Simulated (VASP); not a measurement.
# Nd2Hf2F (P6/mmm) in VASP: a series of runs

Runs on Nd2Hf2F. Level: PBE. Tasks: single point.

Everything below comes from runs of VASP 6.6.1. Logs are shortened: lines on timing, memory, paths and dates and some standing lists are left out, and cuts for length are marked.

## 1. The cell of the first run

The structure is hexagonal, space group P6/mmm (No. 191). Conventional cell: a = 4.867 Å, b = 4.867 Å, c = 5.024 Å, α = 90.00°, β = 90.00°, γ = 120.00°. Within 3.3 Å of Nd (site symmetry -6m2) lie 2 Hf at 2.51 Å and 3 Nd at 2.81 Å. Hf (site symmetry -6m2) has 2 Nd at 2.51 Å and 3 Hf at 2.81 Å and 3 F at 2.81 Å within 3.3 Å. F (site symmetry 6/mmm) has 6 Hf at 2.81 Å and 12 Nd at 3.77 Å within 3.8 Å.

The cell was built from a structure type or drawn by symmetry, and may not be a known phase.

## 2. Single point, PBE

INCAR reads:

```
PREC     = Accurate       # precision mode
ENCUT    = 520            # plane-wave cutoff, eV
EDIFF    = 1E-6           # SCF threshold, eV
ISMEAR   = 0              # smearing method
SIGMA    = 0.1            # smearing width, eV
LREAL    = F              # projectors in reciprocal space
LASPH    = T              # aspherical terms in the spheres
NELM     = 100            # most SCF steps
ALGO     = Normal         # electronic algorithm
ISIF     = 2              # what is computed and relaxed
LWAVE    = F              # write WAVECAR
LCHARG   = T              # write CHGCAR
GGA      = PE             # functional
LELF     = T              # ELF
LVHAR    = T            
NBANDS   = 36             # bands
```

KPOINTS reads:

```
Automatic mesh
0
Gamma
  6 6 4
```

POSCAR reads:

```
Nd2Hf2F
1.0
    4.8667989100      0.0000000000      0.0000000000
   -2.4333994600      4.2147714900      0.0000000000
    0.0000000000      0.0000000000      5.0241352500
Nd Hf F
2 2 1
Direct
    0.3333333300      0.6666666700      0.5000000000
    0.6666666700      0.3333333300      0.5000000000
    0.3333333300      0.6666666700      0.0000000000
    0.6666666700      0.3333333300      0.0000000000
    0.0000000000      0.0000000000      0.0000000000
```

Potentials or basis: VASP PAW PBE potentials, release 64 (Nd, Hf_pv, F).

Command:

```sh
$ cat potpaw_PBE.64/Nd/POTCAR potpaw_PBE.64/Hf_pv/POTCAR potpaw_PBE.64/F/POTCAR > POTCAR
$ mpirun -np 1 vasp_std > vasp.out
```

OUTCAR:

```text
PREC = Accurate
   ENCUT = 520
   EDIFF = 1E-6
   ISMEAR = 0
   LREAL = F
   LASPH = T
   NELM = 100
   ISIF = 2
   GGA = PE

 ion  position               nearest neighbor table
   1  0.333  0.667  0.500-   3 2.51   3 2.51   2 2.81   2 2.81   2 2.81
   2  0.667  0.333  0.500-   4 2.51   4 2.51   1 2.81   1 2.81   1 2.81
   3  0.333  0.667  0.000-   1 2.51   1 2.51   4 2.81   4 2.81   5 2.81   5 2.81   5 2.81   4 2.81

   4  0.667  0.333  0.000-   2 2.51   2 2.51   3 2.81   3 2.81   5 2.81   5 2.81   5 2.81   3 2.81

   5  0.000  0.000  0.000-   3 2.81   4 2.81   4 2.81   3 2.81   4 2.81   3 2.81

  LATTYP: Found a hexagonal cell.
 ALAT       =     4.8667989100
 C/A-ratio  =     1.0323285065

  Lattice vectors:

 A1 = (   4.8667989100,   0.0000000000,   0.0000000000)
 A2 = (  -2.4333994600,   4.2147714900,   0.0000000000)
 A3 = (   0.0000000000,   0.0000000000,   5.0241352500)

Analysis of symmetry for initial positions (statically):
=====================================================================
 Subroutine PRICEL returns:
 Original cell was already a primitive cell.

 Routine SETGRP: Setting up the symmetry group for a
 hexagonal supercell.

 Subroutine GETGRP returns: Found 24 space group operations
 (whereof 24 operations were pure point group operations)
 out of a pool of 24 trial point group operations.

The static configuration has the point symmetry D_6h.

Analysis of symmetry for dynamics (positions and initial velocities):
=====================================================================
 Subroutine PRICEL returns:
 Original cell was already a primitive cell.

 Routine SETGRP: Setting up the symmetry group for a
 hexagonal supercell.

 Subroutine GETGRP returns: Found 24 space group operations
 (whereof 24 operations were pure point group operations)
 out of a pool of 24 trial point group operations.

The dynamic configuration has the point symmetry D_6h.

 Subroutine INISYM returns: Found 24 space group operations
 (whereof 24 operations are pure point group operations),
 and found     1 'primitive' translations

----------------------------------------------------------------------------------------

                                     Primitive cell

  volume of cell :     103.0573
[... 88 lines left out ...]
   LASPH  =      T    aspherical Exc in radial PAW
   ENCUT  =  520.0 eV  38.22 Ry    6.18 a.u.   9.05  9.05  9.34*2*pi/ulx,y,z
   NELM   =    100;   NELMIN=  2; NELMDL= -5     # of ELM steps
   EDIFF  = 0.1E-05   stopping-criterion for ELM
   LREAL  =      F    real-space projection
   EDIFFG = 0.1E-04   stopping-criterion for IOM
   NSW    =      0    number of steps for IOM
   IBRION =     -1    ionic relax: 0-MD 1-quasi-New 2-CG
   NFREE  =      0    steps in history (QN), initial steepest desc. (CG)
   ISIF   =      2    stress and relaxation
   ISYM   =      2    0-nonsym 1-usesym 2-fastsym
   POTIM  = 0.5000    time-step for ionic-motion
   TEBEG  =    0.0;   TEEND  =   0.0 temperature during run
   PSTRESS=    0.0 pullay stress
   NELECT =      55.0000    total number of electrons
   NUPDOWN=      -1.0000    fix difference up-down
   EMIN   =  10.00;   EMAX   =-10.00  energy-range for DOS
   EFERMI =   0.00;   METHOD = LEGACY
   ISMEAR =     0;   SIGMA  =   0.10  broadening in eV -4-tet -1-fermi 0-gaus
   EFERMI_NEDOS =   21; number of points for ismear=-14 and -15
   IALGO  =     38    algorithm
   IMIX   =      4    mixing-type and parameters
     AMIX     =   0.40;   BMIX     =  1.00
     AMIX_MAG =   1.60;   BMIX_MAG =  1.00
  volume/ion in A,a.u.               =      20.61       139.09
  Fermi-wavevector in a.u.,A,eV,Ry     =   1.327913  2.509391 23.991857  1.763352
  Thomas-Fermi vector in A             =   2.457189
   LORBIT       =      0    0 simple, 1 ext, 2 COOP (PROOUT), +10 PAW based schemes
   GGA     = PE    functional components
   LHFCALC =     F    Hartree Fock is set to
   AEXX    =    0.0000 exact exchange contribution
   IVDW    =     0    specifies the selected vdW correction
   LEPSILON=     F    determine dielectric tensor
   LRPA    =     F    only Hartree local field effects (RPA)
 non-spin polarized calculation
 Gauss-broadening in eV      SIGMA  =   0.10
  energy-cutoff  :      520.00
  volume of cell :      103.06
 maximum number of plane-waves:      2805
   NGX = 19   NGY = 19   NGZ = 19

 number of electron      55.0000012 magnetization

 Free energy of the ion-electron system (eV)
  ---------------------------------------------------
  ext. energy  EPLUGINS =         0.00000000
  ---------------------------------------------------
  free energy    TOTEN  =       -28.56894499 eV

  energy without entropy =      -28.43634752  energy(sigma->0) =      -28.50264626

 E-fermi :   5.2780     XC(G=0): -11.0235

 val. band max:        5.2723929563   @ k =   0.3333   0.3333   0.2500
 cond. band min:       5.2781090511   @ k =   0.1667  -0.0000   0.5000
 fundamental gap:      0.0057160948
 Fermi energy:         5.2779780525

 k-point     1 :       0.0000    0.0000    0.0000
  band No.  band energies     occupation
      1     -31.9303      2.00000
      2     -30.9216      2.00000
      3     -25.7716      2.00000
      4     -25.5143      2.00000
      5     -25.4765      2.00000
      6     -25.4765      2.00000
[... 808 lines left out ...]
     35       5.7961      0.00000
     36       5.8971      0.00000

------------------------ aborting loop because EDIFF is reached ----------------------------------------

  FORCE on cell =-STRESS in cart. coord.  units (eV):
  Direction    XX          YY          ZZ          XY          YZ          ZX
  --------------------------------------------------------------------------------------
  -------------------------------------------------------------------------------------
  Total       -0.1972003     -0.1972003     19.9409606      0.0000000      0.0000000      0.0000000
  in kB       -3.0657687     -3.0657687    310.0115674      0.0000000      0.0000000      0.0000000
  external PRESSURE =     101.2933433 kB  Pullay stress =       0.0000000 kB

 VOLUME and BASIS-vectors are now :
 -----------------------------------------------------------------------------
  energy-cutoff  :      520.00
  volume of cell :      103.06
      direct lattice vectors                 reciprocal lattice vectors
     4.866798910  0.000000000  0.000000000     0.205473869  0.118630394  0.000000000
    -2.433399460  4.214771490  0.000000000     0.000000000  0.237260787  0.000000000
     0.000000000  0.000000000  5.024135250     0.000000000  0.000000000  0.199039228

 POSITION                                       TOTAL-FORCE (eV/Angst)
 -----------------------------------------------------------------------------------
     -0.00000      2.80985      2.51207        -0.000000      0.000000      0.000000
      2.43340      1.40492      2.51207         0.000000     -0.000000     -0.000000
     -0.00000      2.80985      0.00000        -0.000000     -0.000000      0.000000
      2.43340      1.40492      0.00000         0.000000      0.000000     -0.000000
      0.00000      0.00000      0.00000         0.000000      0.000000      0.000000
 -----------------------------------------------------------------------------------
    total drift:                                0.000000     -0.000000     -0.000000

  FREE ENERGIE OF THE ION-ELECTRON SYSTEM (eV)
  ---------------------------------------------------
  free  energy   TOTEN  =       -28.5689449915 eV

  energy  without entropy=      -28.4363475235  energy(sigma->0) =      -28.50264626
```

It took 4.6 min on 1 thread of AMD EPYC 7R43 (Zen 3), shared host; peak memory 0.22 GiB.

Results:

```yaml
Free_energy: -28.5689 eV
Pressure: 10.1 GPa
Band_gap_on_the_k_mesh: zero (an odd number of electrons rules out a gap without spin polarisation)
```

Stress tensor (GPa, compression positive):
```
-0.31  0.00  0.00
 0.00 -0.31  0.00
 0.00  0.00 31.00
```

Caveat: the cell stands under pressure; spin-orbit coupling is left out, which moves the levels of the heavy elements; an odd number of electrons without spin polarisation forces a metal; a magnetic or distorted state may lie lower; the run has no spin polarisation; semilocal functionals describe open f shells poorly, which spoils levels, moments and volumes. With open d or f shells a metallic result of PBE can be an artefact of self-interaction; +U or a hybrid may open a gap.

## 3. Single point, PBE

This run uses another cell than the first one, of 28.49 Å³/atom.

INCAR reads:

```
PREC = Accurate
ENCUT = 520
EDIFF = 1E-7
ISMEAR = 0
SIGMA = 0.1
LREAL = False
LASPH = True
NELM = 100
ALGO = Normal
ISIF = 2
LWAVE = False
LCHARG = True
GGA = PE
LELF = True
LVHAR = True
NBANDS = 36
```

KPOINTS reads:

```
regular mesh
0
Gamma
  12 12 6
```

POSCAR reads:

```
Nd2Hf2F
1.0
    5.1941341407      0.0000000000      0.0000000000
   -2.5970670703      4.4982521165      0.0000000000
    0.0000000000      0.0000000000      6.0973587162
Nd Hf F
2 2 1
Direct
    0.3333333333      0.6666666667      0.5000000000
    0.6666666667      0.3333333333      0.5000000000
    0.3333333333      0.6666666667      0.0000000000
    0.6666666667      0.3333333333      0.0000000000
    0.0000000000      0.0000000000      0.0000000000
```

Potentials or basis: VASP PAW PBE potentials, release 64 (Nd, Hf_pv, F).

Command:

```sh
$ cat potpaw_PBE.64/Nd/POTCAR potpaw_PBE.64/Hf_pv/POTCAR potpaw_PBE.64/F/POTCAR > POTCAR
$ mpirun -np 1 vasp_std > vasp.out
```

OUTCAR:

```text
PREC = Accurate
   ENCUT = 520
   EDIFF = 1E-7
   ISMEAR = 0
   LREAL = False
   LASPH = True
   NELM = 100
   ISIF = 2
   GGA = PE

 ion  position               nearest neighbor table
   1  0.333  0.667  0.500-   2 3.00   2 3.00   2 3.00   3 3.05   3 3.05
   2  0.667  0.333  0.500-   1 3.00   1 3.00   1 3.00   4 3.05   4 3.05
   3  0.333  0.667  0.000-   4 3.00   4 3.00   4 3.00   1 3.05   1 3.05
   4  0.667  0.333  0.000-   3 3.00   3 3.00   3 3.00   2 3.05   2 3.05
   5  0.000  0.000  0.000-

  LATTYP: Found a hexagonal cell.
 ALAT       =     5.1941341407
 C/A-ratio  =     1.1738931939

  Lattice vectors:

 A1 = (   5.1941341407,   0.0000000000,   0.0000000000)
 A2 = (  -2.5970670703,   4.4982521165,   0.0000000000)
 A3 = (   0.0000000000,   0.0000000000,   6.0973587162)

Analysis of symmetry for initial positions (statically):
=====================================================================
 Subroutine PRICEL returns:
 Original cell was already a primitive cell.

 Routine SETGRP: Setting up the symmetry group for a
 hexagonal supercell.

 Subroutine GETGRP returns: Found 24 space group operations
 (whereof 24 operations were pure point group operations)
 out of a pool of 24 trial point group operations.

The static configuration has the point symmetry D_6h.

Analysis of symmetry for dynamics (positions and initial velocities):
=====================================================================
 Subroutine PRICEL returns:
 Original cell was already a primitive cell.

 Routine SETGRP: Setting up the symmetry group for a
 hexagonal supercell.

 Subroutine GETGRP returns: Found 24 space group operations
 (whereof 24 operations were pure point group operations)
 out of a pool of 24 trial point group operations.

[... 122 lines left out ...]
   EFERMI_NEDOS =   21; number of points for ismear=-14 and -15
   IALGO  =     38    algorithm
   IMIX   =      4    mixing-type and parameters
     AMIX     =   0.40;   BMIX     =  1.00
     AMIX_MAG =   1.60;   BMIX_MAG =  1.00
  volume/ion in A,a.u.               =      28.49       192.28
  Fermi-wavevector in a.u.,A,eV,Ry     =   1.192055  2.252657 19.333801  1.420994
  Thomas-Fermi vector in A             =   2.328102
   LORBIT       =      0    0 simple, 1 ext, 2 COOP (PROOUT), +10 PAW based schemes
   GGA     = PE    functional components
   LHFCALC =     F    Hartree Fock is set to
   AEXX    =    0.0000 exact exchange contribution
   IVDW    =     0    specifies the selected vdW correction
   LEPSILON=     F    determine dielectric tensor
   LRPA    =     F    only Hartree local field effects (RPA)
 non-spin polarized calculation
 Gauss-broadening in eV      SIGMA  =   0.10
  energy-cutoff  :      520.00
  volume of cell :      142.46
 maximum number of plane-waves:      3866
 NGX is ok and might be reduce to    40
   NGX = 19   NGY = 19   NGZ = 23

 number of electron      55.0000003 magnetization

 Free energy of the ion-electron system (eV)
  ---------------------------------------------------
  ext. energy  EPLUGINS =         0.00000000
  ---------------------------------------------------
  free energy    TOTEN  =       -29.05979574 eV

  energy without entropy =      -28.85202647  energy(sigma->0) =      -28.95591110

 E-fermi :   3.0997     XC(G=0):  -9.5978

 val. band max:        3.0996263365   @ k =   0.3333  -0.0000   0.3333
 cond. band min:       3.1004032696   @ k =   0.2500   0.0833   0.5000
 fundamental gap:      0.0007769331
 Fermi energy:         3.0996684903

 k-point     1 :       0.0000    0.0000    0.0000
  band No.  band energies     occupation
      1     -34.0458      2.00000
      2     -33.4866      2.00000
      3     -28.1581      2.00000
      4     -28.1581      2.00000
      5     -27.9888      2.00000
      6     -27.8755      2.00000
[... 925 lines left out ...]
     35       3.4417      0.00000
     36       3.4534      0.00000

 [... further k-points ...]

------------------------ aborting loop because EDIFF is reached ----------------------------------------

  FORCE on cell =-STRESS in cart. coord.  units (eV):
  Direction    XX          YY          ZZ          XY          YZ          ZX
  --------------------------------------------------------------------------------------
  -------------------------------------------------------------------------------------
  Total       -6.3367940     -6.3367940     -5.6448281     -0.0000000      0.0000000     -0.0000000
  in kB      -71.2658508    -71.2658508    -63.4837549     -0.0000000      0.0000000     -0.0000000
  external PRESSURE =     -68.6718189 kB  Pullay stress =       0.0000000 kB

 VOLUME and BASIS-vectors are now :
 -----------------------------------------------------------------------------
  energy-cutoff  :      520.00
  volume of cell :      142.46
      direct lattice vectors                 reciprocal lattice vectors
     5.194134141  0.000000000  0.000000000     0.192524870  0.111154285  0.000000000
    -2.597067070  4.498252116  0.000000000     0.000000000  0.222308571  0.000000000
     0.000000000  0.000000000  6.097358716     0.000000000  0.000000000  0.164005440

 POSITION                                       TOTAL-FORCE (eV/Angst)
 -----------------------------------------------------------------------------------
     -0.00000      2.99883      3.04868        -0.000000      0.000000     -0.000000
      2.59707      1.49942      3.04868         0.000000     -0.000000      0.000000
     -0.00000      2.99883      0.00000        -0.000000      0.000000     -0.000000
      2.59707      1.49942      0.00000         0.000000     -0.000000      0.000000
      0.00000      0.00000      0.00000         0.000000      0.000000      0.000000
 -----------------------------------------------------------------------------------
    total drift:                                0.000000     -0.000000     -0.000000

  FREE ENERGIE OF THE ION-ELECTRON SYSTEM (eV)
  ---------------------------------------------------
  free  energy   TOTEN  =       -29.0597957358 eV

  energy  without entropy=      -28.8520264666  energy(sigma->0) =      -28.95591110
```

Wall time 27 min (1 thread of AMD EPYC 7R43 (Zen 3), shared host); peak memory 0.49 GiB.

Results:

```yaml
Free_energy: -29.0598 eV
Pressure: -6.9 GPa
Band_gap_on_the_k_mesh: zero (an odd number of electrons rules out a gap without spin polarisation)
```

Levels at points of the mesh, in eV from the Fermi level:
```
           k point  band 24  band 25  band 26  band 27  band 28  band 29  band 30  band 31
(0.00, 0.00, 0.00)    -0.23    -0.06    -0.05    -0.02    -0.02     0.06     0.07     0.07
(0.50, 0.00, 0.00)    -0.21    -0.05    -0.04     0.00     0.01     0.03     0.07     0.07
(0.00, 0.00, 0.50)    -0.45    -0.17    -0.09    -0.06     0.12     0.12     0.12     0.22
(0.50, 0.00, 0.50)    -0.38    -0.37    -0.29    -0.09    -0.06    -0.04     0.06     0.07
```

Caveat: the cell stands under tension; spin-orbit coupling is left out, which moves the levels of the heavy elements; an odd number of electrons without spin polarisation forces a metal; a magnetic or distorted state may lie lower; the run has no spin polarisation; semilocal functionals describe open f shells poorly, which spoils levels, moments and volumes. Spin polarisation is off, so any magnetic state and its effect on volume and gap are missing.
